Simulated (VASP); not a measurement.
# Al2P3 (R-3m) in VASP: further runs, part 2 of 2

VASP 6.6.1.

### 5 Relaxation of cell and atoms, PBE

This run uses another cell than the first one, of 16.59 Å³/atom.

INCAR reads:

```
PREC = Accurate ; ENCUT = 500
EDIFF = 1E-7 ; ISMEAR = 0
SIGMA = 0.1 ; LREAL = False
LASPH = True ; NELM = 120
ALGO = Normal ; ISIF = 3
LWAVE = False ; LCHARG = False
GGA = PE ; IBRION = 2
NSW = 90 ; EDIFFG = -0.04
GGA_COMPAT = False ; NELMIN = 4
```

KPOINTS reads:

```
Automatic mesh
0
Gamma
  6 6 6
```

POSCAR reads:

```
Al2P3
1.0
    1.7285000421      0.9979499646      8.0124744867
   -1.7285000421      0.9979499646      8.0124744867
    0.0000000000     -1.9958999292      8.0124744867
Al P
2 3
Direct
    0.4000000000      0.4000000000      0.4000000000
    0.6000000000      0.6000000000      0.6000000000
    0.0000000000      0.0000000000      0.0000000000
    0.2095000000      0.2095000000      0.2095000000
    0.7905000000      0.7905000000      0.7905000000
```

Potentials or basis: VASP PAW PBE potentials, release 64 (Al, P).

Command:

```
$ cat potpaw_PBE.64/Al/POTCAR potpaw_PBE.64/P/POTCAR > POTCAR
$ mpirun -np 1 vasp_std > vasp.out
```

OUTCAR:

```text
PREC = Accurate
   ENCUT = 500
   EDIFF = 1E-7
   ISMEAR = 0
   LREAL = False
   LASPH = True
   NELM = 120
   ISIF = 3
   GGA = PE
   IBRION = 2
   NSW = 90
   EDIFFG = -0.04
   NELMIN = 4

 ion  position               nearest neighbor table
   1  0.400  0.400  0.400-   5 2.42   5 2.42   5 2.42   3 2.56   3 2.56   3 2.56
   2  0.600  0.600  0.600-   4 2.42   4 2.42   4 2.42   3 2.56   3 2.56   3 2.56
   3  0.000  0.000  0.000-   2 2.56   1 2.56   2 2.56   2 2.56   1 2.56   1 2.56
   4  0.209  0.209  0.209-   2 2.42   2 2.42   2 2.42   5 2.87   5 2.87   5 2.87
   5  0.791  0.791  0.791-   1 2.42   1 2.42   1 2.42   4 2.87   4 2.87   4 2.87

  LATTYP: Found a trigonal (rhomboedric) cell.
 ALAT       =     8.2573218375
 COS(alpha) =     0.9123624232

  Lattice vectors:

 A1 = (   1.7285000421,   0.9979499646,   8.0124744867)
 A2 = (  -1.7285000421,   0.9979499646,   8.0124744867)
 A3 = (   0.0000000000,  -1.9958999292,   8.0124744867)

Analysis of symmetry for initial positions (statically):
=====================================================================
 Subroutine PRICEL returns:
 Original cell was already a primitive cell.

 Routine SETGRP: Setting up the symmetry group for a
 trigonal (rhombohedral) supercell.

 Subroutine GETGRP returns: Found 12 space group operations
 (whereof 12 operations were pure point group operations)
 out of a pool of 12 trial point group operations.

The static configuration has the point symmetry D_3d.

Analysis of symmetry for dynamics (positions and initial velocities):
=====================================================================
[... 301 lines left out ...]
     13       8.2456      0.00000
     14       8.9081      0.00000
[... 379 lines left out ...]
      3      -3.2423      2.00000
      4       0.1169      2.00000
      5       0.6670      2.00000
      6       2.1139      2.00000
      7       2.7100      2.00000
      8       2.8516      2.00000
      9       3.2146      2.00000
     10       4.7427      2.00000
     11       5.6752      2.00000
     12       8.0470      0.00000
     13       8.2831      0.00000
     14       9.8231      0.00000

 [... further k-points ...]

[... ionic steps 4 to 12 ...]

--------------------------------------- Ionic step       13  -------------------------------------------

 number of electron      21.0000000 magnetization

------------------------ aborting loop because EDIFF is reached ----------------------------------------
[... 73 lines left out ...]
--------------------------------------- Ionic step       15  -------------------------------------------

 number of electron      21.0000000 magnetization

 Free energy of the ion-electron system (eV)
  ---------------------------------------------------
  ext. energy  EPLUGINS =         0.00000000
  ---------------------------------------------------
  free energy    TOTEN  =       -24.26486690 eV

  energy without entropy =      -24.25820894  energy(sigma->0) =      -24.26153792

 E-fermi :   7.9875     XC(G=0): -10.4654

 val. band max:        7.9437823485   @ k =  -0.1667   0.1667   0.1667
 cond. band min:       8.0514528010   @ k =   0.5000   0.1667  -0.0000
 fundamental gap:      0.1076704525
 Fermi energy:         7.9875182262

 k-point     1 :       0.0000    0.0000    0.0000
  band No.  band energies     occupation
      1      -6.5202      2.00000
      2      -4.4986      2.00000
      3      -2.2282      2.00000
      4       3.6531      2.00000
      5       4.2518      2.00000
      6       5.9391      2.00000
      7       5.9391      2.00000
      8       7.1618      2.00000
      9       7.1618      2.00000
     10       8.5159      0.00000
     11       8.5159      0.00000
     12       8.6607      0.00000
     13      11.1590      0.00000
     14      11.1754      0.00000
[... 423 lines left out ...]
  FREE ENERGIE OF THE ION-ELECTRON SYSTEM (eV)
  ---------------------------------------------------
  free  energy   TOTEN  =       -24.2648669040 eV

  energy  without entropy=      -24.2582089407  energy(sigma->0) =      -24.26153792

 reached required accuracy - stopping structural energy minimisation
```

OSZICAR:

```text
N       E                     dE             d eps       ncg     rms          rms(c)
DAV:   1     0.548146973003E+02    0.54815E+02   -0.82174E+03   896   0.118E+03
DAV:   2    -0.202186685605E+02   -0.75033E+02   -0.73473E+02  1272   0.167E+02
DAV:   3    -0.237183753644E+02   -0.34997E+01   -0.34592E+01  1148   0.370E+01
[... 156 lines left out ...]
DAV:   4    -0.242648711534E+02    0.19886E-04   -0.25503E-05  1100   0.303E-02    0.119E-02
DAV:   5    -0.242648674884E+02    0.36650E-05   -0.31437E-06  1118   0.111E-02    0.586E-03
DAV:   6    -0.242648670097E+02    0.47872E-06   -0.15482E-07   690   0.273E-03    0.153E-03
DAV:   7    -0.242648668962E+02    0.11345E-06   -0.18396E-08   526   0.109E-03    0.325E-04
DAV:   8    -0.242648669040E+02   -0.77289E-08   -0.35439E-09   514   0.470E-04
  15 F= -.24264867E+02 E0= -.24261538E+02  d E =-.457340E-03
```

Wall time 21 min (1 thread of Intel Xeon (Emerald Rapids), shared host); peak memory 0.55 GiB.

What came out:

- Free energy: -24.2649 eV
- Relaxed volume: 16.45 Å³/atom
- Relaxed cell: a = 7.647 Å, b = 7.647 Å, c = 7.647 Å, α = 27.17°, β = 27.17°, γ = 27.17°
- Space group after relaxing (to 0.1 Å): R-3m (No. 166)
- Energy gained by relaxing: 148.2 meV/atom
- Ionic steps: 15
- Pressure after relaxing: -0.2 GPa
- Largest force after relaxing: 0.015 eV/Å
- Band gap on the k mesh: zero (an odd number of electrons rules out a gap without spin polarisation)

Forces in eV/Å, atoms in the order of the input:
```
Al   0.000  0.000 -0.005
Al   0.000  0.000  0.005
P    0.000  0.000  0.000
P    0.000  0.000 -0.015
P    0.000  0.000  0.015
```

Stress tensor (GPa, compression positive):
```
-0.25  0.00  0.00
 0.00 -0.25  0.00
 0.00  0.00 -0.09
```

The path:
| step | energy change (eV) | largest force (eV/Å) | pressure (GPa) | volume (Å³) |
| --- | --- | --- | --- | --- |
| 1 | 0.0000 | 1.1345 | 1.77 | 82.93 |
| 2 | -0.1875 | 0.9352 | -1.96 | 85.11 |
| 3 | -0.3867 | 0.8628 | -6.22 | 88.59 |
| 4 | -0.1584 | 0.2163 | -10.08 | 95.20 |
| 5 | -0.4030 | 0.7645 | -7.38 | 90.03 |
| 6 | -0.4990 | 0.6677 | -6.63 | 88.96 |
| 7 | -0.6220 | 0.1998 | -3.65 | 85.69 |
| 8 | -0.6708 | 0.1767 | -2.32 | 84.32 |
| 9 | -0.7216 | 0.1136 | 0.66 | 81.54 |
| 10 | -0.7233 | 0.1041 | 1.43 | 80.89 |
| 11 | -0.7341 | 0.0825 | 0.93 | 81.26 |
| 12 | -0.7404 | 0.0484 | 0.00 | 81.95 |
| 13 | -0.7407 | 0.0534 | 0.15 | 81.84 |
| 14 | -0.7410 | 0.0441 | 0.07 | 81.94 |
| 15 | -0.7411 | 0.0152 | -0.20 | 82.24 |

Final structure:
```
Al P
1.0
     1.79589    1.03686    7.36055
    -1.79589    1.03686    7.36055
     0.00000   -2.07372    7.36055
Al P
2 3
Direct
  0.39672 0.39672 0.39672
  0.60328 0.60328 0.60328
  0.00000 0.00000 0.00000
  0.19634 0.19634 0.19634
  0.80366 0.80366 0.80366
```

Caveat: an odd number of electrons without spin polarisation forces a metal; a magnetic or distorted state may lie lower.

### 6 Summary

```csv
task,cell,k mesh,cutoff (eV),gap on the mesh (eV),pressure (GPa),largest force (eV/Å)
single point,"a = 3.553, b = 3.553, c = 7.774 Å, angles 76.8, 76.8, 60.0°, 5 atoms, atomic positions A",8 × 8 × 8,520,none,0.1,0.14
single point,"a = 7.774 Å, angles 26.4°, 5 atoms, atomic positions A",12 × 12 × 12,520,none,-0.1,0.02
single point,"a = 7.654 Å, angles 27.1°, 5 atoms, atomic positions B",6 × 6 × 6,500,none,-0.1,0.02
relaxation of cell and atoms,"relaxed from a = 8.257 Å, angles 24.2°, 5 atoms, atomic positions C",6 × 6 × 6,500,none,-0.2,0.02
```

Alike in all rows: level PBE; potentials or basis VASP PAW PBE potentials, release 64 (Al, P); no spin polarisation; smearing gaussian 0.1 eV.

Caveats: an odd number of electrons without spin polarisation forces a metal; a magnetic or distorted state may lie lower.

Absolute energies hang on the potentials; compare differences alone.

The gap in the log of VASP goes by the Fermi energy; the results here count the filled bands.